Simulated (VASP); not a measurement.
# KH2Cl3 (P-6m2) in VASP: relaxation of cell and atoms with PBE

Aim: the relaxation of cell and atoms of KH2Cl3 with PBE.

Program: VASP 6.6.1. These are calculated values, not measurements. Logs are shortened: lines on timing, memory, paths and dates and some standing lists are left out, and cuts for length are marked.

## Step 1: The cell of the first run

Symmetry: P-6m2, No. 187, hexagonal system. Conventional cell: a = 4.476 Å, b = 4.476 Å, c = 8.793 Å, α = 90.00°, β = 90.00°, γ = 120.00°. Within 3.4 Å of K (site symmetry -6m2) lie 3 Cl at 2.58 Å and 6 H at 3.38 Å. H (site symmetry 3m) has 3 K at 3.38 Å and 9 Cl at 3.38 to 3.41 Å and 8 H at 4.36 to 4.48 Å within 4.5 Å. Within 3.5 Å of Cl (site symmetry -6m2) lie 3 Cl at 2.58 Å and 6 H at 3.41 Å. Cl (site symmetry -6m2) has 3 K at 2.58 Å and 6 H at 3.38 Å within 3.4 Å. Cl (site symmetry -6m2) has 3 Cl at 2.58 Å and 6 H at 3.41 Å within 3.5 Å.

The cell was generated, and may not be a known phase.

## Step 2: Relaxation of cell and atoms, PBE

INCAR reads:

```
SYSTEM = KH2Cl3
PREC = Accurate
ENCUT = 500
EDIFF = 1E-7
ISMEAR = 0
SIGMA = 0.15
LREAL = .False.
LASPH = .True.
NELM = 120
ALGO = Normal
ISIF = 3
LWAVE = .False.
LCHARG = .False.
GGA = PE
IBRION = 2
NSW = 36
EDIFFG = -0.08
GGA_COMPAT = .False.
NELMIN = 4
```

KPOINTS reads:

```
regular mesh
0
Gamma
  3 3 2
  0 0 0
```

POSCAR reads:

```
KH2Cl3
1.0
    4.4762243900      0.0000000000      0.0000000000
   -2.2381122000      3.8765240400      0.0000000000
    0.0000000000      0.0000000000      8.7926943100
K H Cl
1 2 3
Direct
    0.6666666700      0.3333333300      0.0000000000
    0.3333333300      0.6666666700      0.2478150000
    0.3333333300      0.6666666700      0.7521850000
    0.6666666700      0.3333333300      0.5000000000
    0.0000000000      0.0000000000      0.0000000000
    0.0000000000      0.0000000000      0.5000000000
```

Potentials or basis: VASP PAW PBE potentials, release 64 (K_sv, H, Cl).

The run is started by

```bash
> cat potpaw_PBE.64/K_sv/POTCAR potpaw_PBE.64/H/POTCAR potpaw_PBE.64/Cl/POTCAR > POTCAR
> mpirun -np 1 vasp_std > vasp.out
```

OUTCAR:

```text
SYSTEM = KH2Cl3
   PREC = Accurate
   ENCUT = 500
   EDIFF = 1E-7
   ISMEAR = 0
   LREAL = .False.
   LASPH = .True.
   NELM = 120
   ISIF = 3
   GGA = PE
   IBRION = 2
   NSW = 36
   EDIFFG = -0.08
   NELMIN = 4

 ion  position               nearest neighbor table
   1  0.667  0.333  0.000-   5 2.58   5 2.58   5 2.58
   2  0.333  0.667  0.248-
   3  0.333  0.667  0.752-
   4  0.667  0.333  0.500-   6 2.58   6 2.58   6 2.58
   5  0.000  0.000  0.000-   1 2.58   1 2.58   1 2.58
   6  0.000  0.000  0.500-   4 2.58   4 2.58   4 2.58

  LATTYP: Found a hexagonal cell.
 ALAT       =     4.4762243900
 C/A-ratio  =     1.9643104420

  Lattice vectors:

 A1 = (   4.4762243900,   0.0000000000,   0.0000000000)
 A2 = (  -2.2381122000,   3.8765240400,   0.0000000000)
 A3 = (   0.0000000000,   0.0000000000,   8.7926943100)

Analysis of symmetry for initial positions (statically):
=====================================================================
 Subroutine PRICEL returns:
 Original cell was already a primitive cell.

 Routine SETGRP: Setting up the symmetry group for a
 hexagonal supercell.

 Subroutine GETGRP returns: Found 12 space group operations
 (whereof 12 operations were pure point group operations)
 out of a pool of 24 trial point group operations.

The static configuration has the point symmetry D_3h.

Analysis of symmetry for dynamics (positions and initial velocities):
=====================================================================
 Subroutine PRICEL returns:
 Original cell was already a primitive cell.

 Routine SETGRP: Setting up the symmetry group for a
 hexagonal supercell.

 Subroutine GETGRP returns: Found 12 space group operations
 (whereof 12 operations were pure point group operations)
 out of a pool of 24 trial point group operations.

The dynamic configuration has the point symmetry D_3h.

 Subroutine INISYM returns: Found 12 space group operations
 (whereof 12 operations are pure point group operations),
 and found     1 'primitive' translations

----------------------------------------------------------------------------------------

                                     Primitive cell

  volume of cell :     152.5725

  direct lattice vectors                    reciprocal lattice vectors
     4.476224390  0.000000000  0.000000000     0.223402563  0.128981530  0.000000000
    -2.238112200  3.876524040  0.000000000     0.000000000  0.257963059  0.000000000
     0.000000000  0.000000000  8.792694310     0.000000000  0.000000000  0.113730782

  length of vectors
     4.476224390  4.476224397  8.792694310     0.257963059  0.257963059  0.113730782

  position of ions in fractional coordinates (direct lattice)
     0.666666670  0.333333330  0.000000000
     0.333333330  0.666666670  0.247815000
     0.333333330  0.666666670  0.752185000
     0.666666670  0.333333330  0.500000000
     0.000000000  0.000000000  0.000000000
     0.000000000  0.000000000  0.500000000

  ion indices of the primitive-cell ions
   primitive index   ion index
                 1           1
                 2           2
                 3           3
                 4           4
                 5           5
                 6           6

----------------------------------------------------------------------------------------

 KPOINTS: regular mesh

Automatic generation of k-mesh.
 Grid dimensions read from file:
 generate k-points for:    3    3    2

 Generating k-lattice:

  Cartesian coordinates                     Fractional coordinates (reciprocal lattice)
     0.074467521  0.042993843  0.000000000     0.333333333 -0.000000000  0.000000000
     0.000000000  0.085987686  0.000000000     0.000000000  0.333333333  0.000000000
     0.000000000  0.000000000  0.056865391     0.000000000  0.000000000  0.500000000

  Length of vectors
     0.085987686  0.085987686  0.056865391

  Shift w.r.t. Gamma in fractional coordinates (k-lattice)
     0.000000000  0.000000000  0.000000000

 Subroutine IBZKPT returns following result:
 ===========================================

 Found      6 irreducible k-points:

 Following reciprocal coordinates:
            Coordinates               Weight
  0.000000  0.000000  0.000000      1.000000
  0.333333 -0.000000  0.000000      6.000000
  0.333333  0.333333  0.000000      2.000000
  0.000000  0.000000  0.500000      1.000000
  0.333333 -0.000000  0.500000      6.000000
  0.333333  0.333333  0.500000      2.000000
   k-points           NKPTS =      6   k-points in BZ     NKDIM =      6   number of bands    NBANDS=     20
   number of dos      NEDOS =    301   number of ions     NIONS =      6
   total plane-waves  NPLWV =  82944
   dimension x,y,z NGX =    36 NGY =   36 NGZ =   64
   dimension x,y,z NGXF=    72 NGYF=   72 NGZF=  128
   ions per type =               1   2   3
   NGX,Y,Z   is equivalent  to a cutoff of  13.37, 13.37, 12.10 a.u.
   NGXF,Y,Z  is equivalent  to a cutoff of  26.74, 26.74, 24.20 a.u.
 SYSTEM =  KH2Cl3
   PREC   = accura    normal or accurate (medium, high low for compatibility)
   ISTART =      0    job   : 0-new  1-cont  2-samecut
   ICHARG =      2    charge: 1-file 2-atom 10-const
   ISPIN  =      1    spin polarized calculation?
   LNONCOLLINEAR =      F non collinear calculations
   LSORBIT =      F    spin-orbit coupling
   LASPH  =      T    aspherical Exc in radial PAW
   ENCUT  =  500.0 eV  36.75 Ry    6.06 a.u.   8.16  8.16 16.03*2*pi/ulx,y,z
   NELM   =    120;   NELMIN=  4; NELMDL= -5     # of ELM steps
   EDIFF  = 0.1E-06   stopping-criterion for ELM
   LREAL  =      F    real-space projection
   EDIFFG = -.8E-01   stopping-criterion for IOM
   NSW    =     36    number of steps for IOM
   IBRION =      2    ionic relax: 0-MD 1-quasi-New 2-CG
   NFREE  =      1    steps in history (QN), initial steepest desc. (CG)
   ISIF   =      3    stress and relaxation
   ISYM   =      2    0-nonsym 1-usesym 2-fastsym
   POTIM  = 0.5000    time-step for ionic-motion
   TEBEG  =    0.0;   TEEND  =   0.0 temperature during run
   PSTRESS=    0.0 pullay stress
   NELECT =      32.0000    total number of electrons
   NUPDOWN=      -1.0000    fix difference up-down
   EMIN   =  10.00;   EMAX   =-10.00  energy-range for DOS
   EFERMI =   0.00;   METHOD = LEGACY
   ISMEAR =     0;   SIGMA  =   0.15  broadening in eV -4-tet -1-fermi 0-gaus
   EFERMI_NEDOS =   21; number of points for ismear=-14 and -15
   IALGO  =     38    algorithm
   IMIX   =      4    mixing-type and parameters
     AMIX     =   0.40;   BMIX     =  1.00
     AMIX_MAG =   1.60;   BMIX_MAG =  1.00
  volume/ion in A,a.u.               =      25.43       171.60
  Fermi-wavevector in a.u.,A,eV,Ry     =   0.972671  1.838082 12.872326  0.946089
  Thomas-Fermi vector in A             =   2.102989
   LORBIT       =      0    0 simple, 1 ext, 2 COOP (PROOUT), +10 PAW based schemes
   GGA     = PE    functional components
   LHFCALC =     F    Hartree Fock is set to
   AEXX    =    0.0000 exact exchange contribution
   IVDW    =     0    specifies the selected vdW correction
   LEPSILON=     F    determine dielectric tensor
   LRPA    =     F    only Hartree local field effects (RPA)
 conjugate gradient relaxation of ions
 non-spin polarized calculation
 Gauss-broadening in eV      SIGMA  =   0.15
  energy-cutoff  :      500.00
  volume of cell :      152.57
 maximum number of plane-waves:      3896
 NGX is ok and might be reduce to    36

--------------------------------------- Ionic step        1  -------------------------------------------

 number of electron      32.0000001 magnetization

 Free energy of the ion-electron system (eV)
  ---------------------------------------------------
  ext. energy  EPLUGINS =         0.00000000
  ---------------------------------------------------
  free energy    TOTEN  =        -9.13367508 eV

  energy without entropy =       -9.00224413  energy(sigma->0) =       -9.06795960

------------------------ aborting loop because EDIFF is reached ----------------------------------------

  FORCE on cell =-STRESS in cart. coord.  units (eV):
  Direction    XX          YY          ZZ          XY          YZ          ZX
  --------------------------------------------------------------------------------------
  -------------------------------------------------------------------------------------
  Total        6.1321167      6.1321167     -1.7112511     -0.0000000      0.0000000     -0.0000000
  in kB       64.3938942     64.3938944    -17.9699974     -0.0000001      0.0000000     -0.0000000
  external PRESSURE =      36.9392637 kB  Pullay stress =       0.0000000 kB
[... 101 lines left out ...]
  FREE ENERGIE OF THE ION-ELECTRON SYSTEM (eV)
  ---------------------------------------------------
  free  energy   TOTEN  =        -9.6117814568 eV

  energy  without entropy=       -9.4605018829  energy(sigma->0) =       -9.53614167

[... ionic steps 4 to 7 ...]

--------------------------------------- Ionic step        8  -------------------------------------------

 number of electron      31.9999995 magnetization

------------------------ aborting loop because EDIFF is reached ----------------------------------------

  FORCE on cell =-STRESS in cart. coord.  units (eV):
  Direction    XX          YY          ZZ          XY          YZ          ZX
  --------------------------------------------------------------------------------------
  -------------------------------------------------------------------------------------
  Total       -0.1806894     -0.1806894     -0.5033713      0.0000000     -0.0000000      0.0000000
  in kB       -1.9765843     -1.9765843     -5.5064428      0.0000000     -0.0000000      0.0000000
  external PRESSURE =      -3.1532038 kB  Pullay stress =       0.0000000 kB
[... 65 lines left out ...]
  energy  without entropy=       -9.7266464299  energy(sigma->0) =       -9.79868834

--------------------------------------- Ionic step       10  -------------------------------------------

 number of electron      31.9999996 magnetization

 Free energy of the ion-electron system (eV)
  ---------------------------------------------------
  ext. energy  EPLUGINS =         0.00000000
  ---------------------------------------------------
  free energy    TOTEN  =        -9.87950983 eV

  energy without entropy =       -9.73703993  energy(sigma->0) =       -9.80827488

 E-fermi :  -1.2411     XC(G=0):  -7.6127

 val. band max:       -1.3868682584   @ k =   0.3333   0.3333   0.5000
 cond. band min:      -1.2295250869   @ k =   0.3333   0.3333   0.0000
 fundamental gap:      0.1573431715
 Fermi energy:        -1.2411423714

 k-point     1 :       0.0000    0.0000    0.0000
  band No.  band energies     occupation
      1     -29.0794      2.00000
      2     -15.9644      2.00000
      3     -14.4952      2.00000
      4     -14.1499      2.00000
      5     -12.6419      2.00000
      6     -12.6419      2.00000
[... 12 lines left out ...]
     19       5.6757      0.00000
[... 147 lines left out ...]
  FREE ENERGIE OF THE ION-ELECTRON SYSTEM (eV)
  ---------------------------------------------------
  free  energy   TOTEN  =        -9.8795098331 eV

  energy  without entropy=       -9.7370399335  energy(sigma->0) =       -9.80827488

 reached required accuracy - stopping structural energy minimisation
```

It took 4.1 min on 1 thread of Intel Xeon (Emerald Rapids), shared host; peak memory 0.29 GiB.

What came out:

```
Free energy                           : -9.8795 eV
Relaxed volume                        : 23.77 Å³/atom
Relaxed cell                          : a = 4.874 Å, b = 4.874 Å, c = 6.932 Å, α = 90.00°, β = 90.00°, γ = 120.00°
Space group after relaxing (to 0.1 Å) : P-6m2 (No. 187)
Energy gained by relaxing             : 124.3 meV/atom
Ionic steps                           : 10
Pressure after relaxing               : -0.1 GPa
Largest force after relaxing          : 0.004 eV/Å
Band gap on the k mesh                : zero (bands 16 and 17 overlap by 0.38 eV)
```

Forces in eV/Å, atoms in the order of the input:
```
K    0.000  0.000  0.000
H    0.000  0.000  0.004
H    0.000  0.000 -0.004
Cl   0.000  0.000  0.000
Cl   0.000  0.000  0.000
Cl   0.000  0.000  0.000
```

The path:
| step | energy change (eV) | largest force (eV/Å) | pressure (GPa) | volume (Å³) |
| --- | --- | --- | --- | --- |
| 1 | 0.0000 | 0.0686 | 3.69 | 152.57 |
| 2 | -0.4052 | 0.0401 | 0.75 | 165.68 |
| 3 | -0.4781 | 0.0262 | -0.31 | 173.02 |
| 4 | -0.4850 | 0.0217 | -0.63 | 175.77 |
| 5 | -0.4853 | 0.0210 | -0.68 | 176.25 |
| 6 | -0.5151 | 0.0168 | -0.69 | 173.27 |
| 7 | -0.6041 | 0.0040 | -0.67 | 164.34 |
| 8 | -0.7384 | 0.0077 | -0.32 | 146.46 |
| 9 | -0.7371 | 0.0026 | 0.21 | 138.21 |
| 10 | -0.7458 | 0.0043 | -0.12 | 142.60 |

Final structure:
```
CELL_PARAMETERS angstrom
4.87391 0.00000 0.00000
-2.43695 4.22093 0.00000
0.00000 0.00000 6.93182
ATOMIC_POSITIONS crystal
K 0.66667 0.33333 0.00000
H 0.33333 0.66667 0.24529
H 0.33333 0.66667 0.75471
Cl 0.66667 0.33333 0.50000
Cl 0.00000 0.00000 0.00000
Cl 0.00000 0.00000 0.50000
```

Levels at points of the mesh, in eV from the Fermi level:
| k point | band 14 | band 15 | band 16 | band 17 | band 18 | band 19 |
| --- | --- | --- | --- | --- | --- | --- |
| (0.00, 0.00, 0.00) | -0.85 | -0.52 | -0.52 | -0.33 | 0.48 | 6.92 |
| (0.00, 0.00, 0.50) | -0.85 | -0.54 | -0.54 | -0.16 | 0.08 | 7.71 |

Caveat: the k points lie up to 0.50 Å⁻¹ apart in the final cell; semilocal functionals underestimate gaps, and a narrow one can read as zero; a cell axis changed by over 15 % at a fixed basis, so the end point is rough.

The gap in the log of VASP goes by the Fermi energy; the results here count the filled bands.